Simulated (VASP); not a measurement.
Crystal: SiS2.

```
CELL_PARAMETERS angstrom
3.28114 0.00000 0.00000
-1.64057 2.84155 0.00000
0.00000 0.00000 5.89254
ATOMIC_POSITIONS crystal
Si 0.00000 0.00000 0.00000
S 0.33333 0.66667 0.22289
S 0.66667 0.33333 0.77711
```

Program: VASP 6.6.1. Alike in all runs: task single point; no spin polarisation; cell as given; k mesh 6 × 6 × 2; cutoff (eV) 500; smearing gaussian 0.01 eV.

**Question.** Order these runs on this cell by their pressure, lowest first.
A. level LDA; potentials or basis VASP PAW LDA potentials, release 64 (Si, S)
B. level PBEsol; potentials or basis VASP PAW PBE potentials, release 64 (Si, S)
C. level PBE; potentials or basis VASP PAW PBE potentials, release 64 (Si, S)

**Answer.** A (-2.3 GPa), B (-0.3 GPa), C (2.3 GPa).

Caveats: all runs use coarse meshes; this functional lacks dispersion, which binds the layers, so the pressure and a relaxed spacing across them are unreliable (at least some runs); the PAW data sets were made with another functional, which shifts forces and pressure a little (at least some runs).

Wall-clock times with 3 atoms in the input: LDA single point, 14 s; PBE single point, 18 s; PBEsol single point, 18 s. They ran on one MPI rank of Intel Xeon 8259CL. Launch command: `mpirun -np 1 vasp_std > vasp.out`. The times give a sense of scale, and aren't a controlled comparison. The hosts were shared, so the times are rough.
